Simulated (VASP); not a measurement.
Set up this calculation in VASP 6.6.1, as the native input.

* Task: single point
* Functional: PBE
* Potentials or basis: VASP PAW PBE potentials, release 64 (Fe, Cu)
* Cutoff: 520 eV
* k mesh: 18 × 18 × 10
* Occupations: gaussian, width 0.1 eV
* Spin: collinear spin, ferromagnetic start
* Starting moments: [4.0, 0.0] μB
* Dipole correction: no
* Further INCAR settings: ALGO = Normal; EDIFF = 1e-06; NBANDS = 20

The structure of FeCu lies in POSCAR:

```
FeCu
1.0
    1.4382720000     -1.9879340000      0.0000000000
    1.4382720000      1.9879340000      0.0000000000
    0.0000000000      0.0000000000      4.1381350000
Fe Cu
1 1
Direct
    0.0000000000      0.0000000000      0.0000000000
    0.5000000000      0.5000000000      0.5000000000
```

One way to write it, as run:

INCAR

```
SYSTEM = FeCu
PREC     = Accurate       ! precision mode
ENCUT    = 520            ! plane-wave cutoff, eV
EDIFF    = 1E-6           ! SCF threshold, eV
ISMEAR   = 0              ! smearing method
SIGMA    = 0.1            ! smearing width, eV
LREAL    = .FALSE.        ! projectors in reciprocal space
LASPH    = .TRUE.         ! aspherical terms in the spheres
NELM     = 150            ! most SCF steps
ALGO     = Normal         ! electronic algorithm
ISIF     = 2              ! what is computed and relaxed
LWAVE    = .FALSE.        ! write WAVECAR
LCHARG   = .FALSE.        ! write CHGCAR
ISPIN    = 2              ! spin polarisation
MAGMOM   = 4 0            ! initial moments
LORBIT   = 11             ! projections on sites
LMAXMIX  = 4              ! l up to which the mixer works
GGA      = PE             ! functional
NBANDS   = 20             ! bands
```

KPOINTS

```
regular mesh
0
G
  18 18 10
  0 0 0
```

Potentials or basis: VASP PAW PBE potentials, release 64 (Fe, Cu).

Run with:

```sh
$ cat potpaw_PBE.64/Fe/POTCAR potpaw_PBE.64/Cu/POTCAR > POTCAR
$ mpirun -np 1 vasp_std > vasp.out
```

Results of the run:

The pressure is 1.2 GPa and the net moment is 2.56 μB per cell. The site moments are Fe +2.52; Cu +0.06 μB. The valence electrons inside the program's atomic spheres are Fe 7.12; Cu 10.04.

Run time: 11 min on 1 thread of Intel Xeon 8259CL, with other jobs on the host, peak memory 0.45 GiB.
